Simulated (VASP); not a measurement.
CoO:

```xyz
2
Lattice="-1.5080 1.5080 2.1072 1.5080 -1.5080 2.1072 1.5080 1.5080 -2.1072" Properties=species:S:1:pos:R:3 pbc="T T T"
Co    0.0000    0.0000    0.0000
O     0.0000    0.0000    2.1072
```

Base run:

| Property | Result |
| --- | --- |
| Program | VASP 6.6.1 |
| Functional | PBEsol |
| Potentials or basis | VASP PAW PBE potentials, release 64 (Co, O) |
| Cutoff | 520 eV |
| k mesh | 12 × 12 × 12 |
| Occupations | fermi-dirac, width 0.05 eV |
| Spin | no spin polarisation |

Its results: pressure -27.4 GPa.

Problem. The run is repeated on the same cell with these changes: functional from PBEsol to PBE. What comes out?

Solution. Pressure -18.3 GPa.

PBE binds less tightly than PBEsol, so the same cell stands under more pressure.

Caveats: an odd number of electrons without spin polarisation forces a metal; a magnetic or distorted state may lie lower; the run has no spin polarisation; the PAW data sets were made with another functional, which shifts forces and pressure a little (some runs).

Wall time of the runs with 2 atoms in the input: PBE single point, 23 s on one MPI rank of Intel Xeon 6975P-C; PBEsol single point, 35 s on one MPI rank of AMD EPYC 7R13 (Zen 3). Launch command: `mpirun -np 1 vasp_std > vasp.out`. Each time covers all that its run computed. The hosts were shared with other jobs, which can slow a run.
